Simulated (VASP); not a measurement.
# Lu3Pt2 (R-3m) in VASP: a series of runs, part 2 of 3

VASP 6.6.1.

## Step 3: Single point, PBE

This run uses another cell than the first one, of 27.42 Å³/atom.

File INCAR:

```
SYSTEM = Lu3Pt2
PREC = Accurate ; ENCUT = 520
EDIFF = 1E-6 ; ISMEAR = 0
SIGMA = 0.1 ; LREAL = .FALSE.
LASPH = .TRUE. ; NELM = 100
ALGO = Fast ; ISIF = 2
LWAVE = .FALSE. ; LCHARG = .FALSE.
GGA = PE ; NBANDS = 56
```

File KPOINTS:

```
regular mesh
0
G
  3 3 3
  0 0 0
```

File POSCAR:

```
Lu3Pt2
1.0
    3.6759721500      2.1223235100      2.9285574100
   -3.6759721500      2.1223235100      2.9285574100
    0.0000000000     -4.2446470200      2.9285574100
Lu Pt
3 2
Direct
    0.0000000000      0.5000000000      0.0000000000
    0.0000000000      0.0000000000      0.5000000000
    0.5000000000      0.0000000000      0.0000000000
    0.8187567600      0.8187567600      0.8187567600
    0.1812432400      0.1812432400      0.1812432400
```

Potentials or basis: VASP PAW PBE potentials, release 64 (Lu, Pt).

Run with:

```bash
> cat potpaw_PBE.64/Lu/POTCAR potpaw_PBE.64/Pt/POTCAR > POTCAR
> mpirun -np 1 vasp_std > vasp.out
```

OUTCAR:

```text
SYSTEM = Lu3Pt2
   PREC = Accurate
   ENCUT = 520
   EDIFF = 1E-6
   ISMEAR = 0
   LREAL = .FALSE.
   LASPH = .TRUE.
   NELM = 100
   ISIF = 2
   GGA = PE

 ion  position               nearest neighbor table
   1  0.000  0.500  0.000-   4 2.13   5 2.13   3 3.62   3 3.62   2 3.62   2 3.62   2 3.68   2 3.68
                             3 3.68   3 3.68
   2  0.000  0.000  0.500-   4 2.13   5 2.13   1 3.62   3 3.62   1 3.62   3 3.62   1 3.68   1 3.68
                             3 3.68   3 3.68
   3  0.500  0.000  0.000-   4 2.13   5 2.13   1 3.62   1 3.62   2 3.62   2 3.62   2 3.68   2 3.68
                             1 3.68   1 3.68
   4  0.819  0.819  0.819-   2 2.13   1 2.13   3 2.13   5 3.18
   5  0.181  0.181  0.181-   2 2.13   1 2.13   3 2.13   4 3.18

  LATTYP: Found a trigonal (rhomboedric) cell.
 ALAT       =     5.1568863505
 COS(alpha) =    -0.0162470543

  Lattice vectors:

 A1 = (   3.6759721500,   2.1223235100,   2.9285574100)
 A2 = (  -3.6759721500,   2.1223235100,   2.9285574100)
 A3 = (   0.0000000000,  -4.2446470200,   2.9285574100)

Analysis of symmetry for initial positions (statically):
=====================================================================
 Subroutine PRICEL returns:
 Original cell was already a primitive cell.

 Routine SETGRP: Setting up the symmetry group for a
 trigonal (rhombohedral) supercell.

 Subroutine GETGRP returns: Found 12 space group operations
 (whereof 12 operations were pure point group operations)
 out of a pool of 12 trial point group operations.

The static configuration has the point symmetry D_3d.

Analysis of symmetry for dynamics (positions and initial velocities):
=====================================================================
 Subroutine PRICEL returns:
 Original cell was already a primitive cell.

 Routine SETGRP: Setting up the symmetry group for a
 trigonal (rhombohedral) supercell.

 Subroutine GETGRP returns: Found 12 space group operations
 (whereof 12 operations were pure point group operations)
 out of a pool of 12 trial point group operations.

The dynamic configuration has the point symmetry D_3d.

 Subroutine INISYM returns: Found 12 space group operations
 (whereof 12 operations are pure point group operations),
 and found     1 'primitive' translations

----------------------------------------------------------------------------------------

                                     Primitive cell

  volume of cell :     137.0846

  direct lattice vectors                    reciprocal lattice vectors
     3.675972150  2.122323510  2.928557410     0.136018441  0.078530283  0.113821683
    -3.675972150  2.122323510  2.928557410    -0.136018441  0.078530283  0.113821683
     0.000000000 -4.244647020  2.928557410     0.000000000 -0.157060567  0.113821683

  length of vectors
     5.156886351  5.156886351  5.156886350     0.193967516  0.193967516  0.193967516

  position of ions in fractional coordinates (direct lattice)
     0.000000000  0.500000000  0.000000000
     0.000000000  0.000000000  0.500000000
     0.500000000  0.000000000  0.000000000
     0.818756760  0.818756760  0.818756760
     0.181243240  0.181243240  0.181243240

  ion indices of the primitive-cell ions
   primitive index   ion index
                 1           1
                 2           2
                 3           3
                 4           4
                 5           5

[... 29 lines left out ...]
  0.333333  0.000000  0.000000      6.000000
  0.333333  0.333333  0.000000      6.000000
 -0.333333  0.333333  0.000000      6.000000
  0.333333  0.333333  0.333333      2.000000
 -0.333333  0.333333  0.333333      6.000000
   k-points           NKPTS =      6   k-points in BZ     NKDIM =      6   number of bands    NBANDS=     56
   number of dos      NEDOS =    301   number of ions     NIONS =      5
   total plane-waves  NPLWV =  64000
   dimension x,y,z NGX =    40 NGY =   40 NGZ =   40
   dimension x,y,z NGXF=    80 NGYF=   80 NGZF=   80
   ions per type =               3   2
   NGX,Y,Z   is equivalent  to a cutoff of  12.90, 12.90, 12.90 a.u.
   NGXF,Y,Z  is equivalent  to a cutoff of  25.79, 25.79, 25.79 a.u.
 SYSTEM =  Lu3Pt2
   PREC   = accura    normal or accurate (medium, high low for compatibility)
   ISTART =      0    job   : 0-new  1-cont  2-samecut
   ICHARG =      2    charge: 1-file 2-atom 10-const
   ISPIN  =      1    spin polarized calculation?
   LNONCOLLINEAR =      F non collinear calculations
   LSORBIT =      F    spin-orbit coupling
   LASPH  =      T    aspherical Exc in radial PAW
   ENCUT  =  520.0 eV  38.22 Ry    6.18 a.u.   9.59  9.59  9.59*2*pi/ulx,y,z
   NELM   =    100;   NELMIN=  2; NELMDL= -5     # of ELM steps
   EDIFF  = 0.1E-05   stopping-criterion for ELM
   LREAL  =      F    real-space projection
   EDIFFG = 0.1E-04   stopping-criterion for IOM
   NSW    =      0    number of steps for IOM
   IBRION =     -1    ionic relax: 0-MD 1-quasi-New 2-CG
   NFREE  =      0    steps in history (QN), initial steepest desc. (CG)
   ISIF   =      2    stress and relaxation
   ISYM   =      2    0-nonsym 1-usesym 2-fastsym
   POTIM  = 0.5000    time-step for ionic-motion
   TEBEG  =    0.0;   TEEND  =   0.0 temperature during run
   PSTRESS=    0.0 pullay stress
   NELECT =      95.0000    total number of electrons
   NUPDOWN=      -1.0000    fix difference up-down
   EMIN   =  10.00;   EMAX   =-10.00  energy-range for DOS
   EFERMI =   0.00;   METHOD = LEGACY
   ISMEAR =     0;   SIGMA  =   0.10  broadening in eV -4-tet -1-fermi 0-gaus
   EFERMI_NEDOS =   21; number of points for ismear=-14 and -15
   IALGO  =     68    algorithm
   IMIX   =      4    mixing-type and parameters
     AMIX     =   0.40;   BMIX     =  1.00
     AMIX_MAG =   1.60;   BMIX_MAG =  1.00
  volume/ion in A,a.u.               =      27.42       185.02
  Fermi-wavevector in a.u.,A,eV,Ry     =   1.448727  2.737696 28.556027  2.098809
  Thomas-Fermi vector in A             =   2.566535
   LORBIT       =      0    0 simple, 1 ext, 2 COOP (PROOUT), +10 PAW based schemes
   GGA     = PE    functional components
   LHFCALC =     F    Hartree Fock is set to
   AEXX    =    0.0000 exact exchange contribution
   IVDW    =     0    specifies the selected vdW correction
   LEPSILON=     F    determine dielectric tensor
   LRPA    =     F    only Hartree local field effects (RPA)
 non-spin polarized calculation
 RMM-DIIS sequential band-by-band and
 Gauss-broadening in eV      SIGMA  =   0.10
  energy-cutoff  :      520.00
  volume of cell :      137.08
 maximum number of plane-waves:      3743
 NGX is ok and might be reduce to    40

 number of electron      95.0000025 magnetization

 Free energy of the ion-electron system (eV)
  ---------------------------------------------------
  ext. energy  EPLUGINS =         0.00000000
  ---------------------------------------------------
  free energy    TOTEN  =       -11.31904661 eV

  energy without entropy =      -11.29935040  energy(sigma->0) =      -11.30919850

 E-fermi :   3.5347     XC(G=0): -10.0361

 val. band max:        3.5137526281   @ k =   0.3333   0.3333   0.0000
 cond. band min:       3.6102165198   @ k =   0.0000   0.0000   0.0000
 fundamental gap:      0.0964638917
 Fermi energy:         3.5346799672

 k-point     1 :       0.0000    0.0000    0.0000
  band No.  band energies     occupation
      1     -53.3315      2.00000
      2     -53.2690      2.00000
      3     -53.2690      2.00000
      4     -25.2000      2.00000
      5     -24.7443      2.00000
      6     -24.7443      2.00000
[... 343 lines left out ...]
     55       6.2339      0.00000
     56       7.1065      0.00000

------------------------ aborting loop because EDIFF is reached ----------------------------------------

  FORCE on cell =-STRESS in cart. coord.  units (eV):
  Direction    XX          YY          ZZ          XY          YZ          ZX
  --------------------------------------------------------------------------------------
  -------------------------------------------------------------------------------------
  Total       75.6570859     75.6570859      0.0646859      0.0000000     -0.0000000     -0.0000000
  in kB      884.2425344    884.2425342      0.7560165      0.0000000     -0.0000000     -0.0000000
  external PRESSURE =     589.7470284 kB  Pullay stress =       0.0000000 kB

 VOLUME and BASIS-vectors are now :
 -----------------------------------------------------------------------------
  energy-cutoff  :      520.00
  volume of cell :      137.08
      direct lattice vectors                 reciprocal lattice vectors
     3.675972150  2.122323510  2.928557410     0.136018441  0.078530283  0.113821683
    -3.675972150  2.122323510  2.928557410    -0.136018441  0.078530283  0.113821683
     0.000000000 -4.244647020  2.928557410     0.000000000 -0.157060567  0.113821683

 POSITION                                       TOTAL-FORCE (eV/Angst)
 -----------------------------------------------------------------------------------
     -1.83799      1.06116      1.46428         0.000000     -0.000000     -0.000000
      0.00000     -2.12232      1.46428        -0.000000      0.000000     -0.000000
      1.83799      1.06116      1.46428         0.000000     -0.000000     -0.000000
      0.00000      0.00000      7.19333         0.000000     -0.000000     -1.796574
      0.00000      0.00000      1.59234         0.000000     -0.000000      1.796574
 -----------------------------------------------------------------------------------
    total drift:                               -0.000000      0.000000     -0.000000

  FREE ENERGIE OF THE ION-ELECTRON SYSTEM (eV)
  ---------------------------------------------------
  free  energy   TOTEN  =       -11.3190466085 eV

  energy  without entropy=      -11.2993503951  energy(sigma->0) =      -11.30919850
```

stdout:

```text
POSCAR found type information on POSCAR LuPt
 POSCAR found :  2 types and       5 ions
 scaLAPACK will be used
 LDA part: xc-table for (Slater+PW92), standard interpolation
 POSCAR, INCAR and KPOINTS ok, starting setup
 FFT: planning ... GRIDC
 FFT: planning ... GRID_SOFT
 FFT: planning ... GRID
 WAVECAR not read
 entering main loop
WARNING in EDDRMM: call to ZHEGV failed, returncode =   6  3     41
```

Wall time 2.6 min (1 thread of Intel Xeon Platinum 8488C (Sapphire Rapids), shared host); peak memory 0.26 GiB.

What came out:

```yaml
Free_energy: -11.3190 eV
Pressure: 59.0 GPa
Largest_force: 1.797 eV/Å
Band_gap_on_the_k_mesh: zero (an odd number of electrons rules out a gap without spin polarisation)
```

Forces in eV/Å, atoms in the order of the input:
```
Lu   0.000  0.000  0.000
Lu   0.000  0.000  0.000
Lu   0.000  0.000  0.000
Pt   0.000  0.000 -1.797
Pt   0.000  0.000  1.797
```

Stress tensor (GPa, compression positive):
```
88.42  0.00  0.00
 0.00 88.42  0.00
 0.00  0.00  0.08
```

Caveat: the k points lie up to 0.41 Å⁻¹ apart, too coarse for converged energies and pressures of a metal; spin-orbit coupling is left out, which moves the levels of the heavy elements; forces of over 1 eV/Å act on the atoms, so gaps and moduli don't describe the material at rest.

(Continued in part 3 of 3.)

The gap in the log of VASP goes by the Fermi energy; the results here count the filled bands.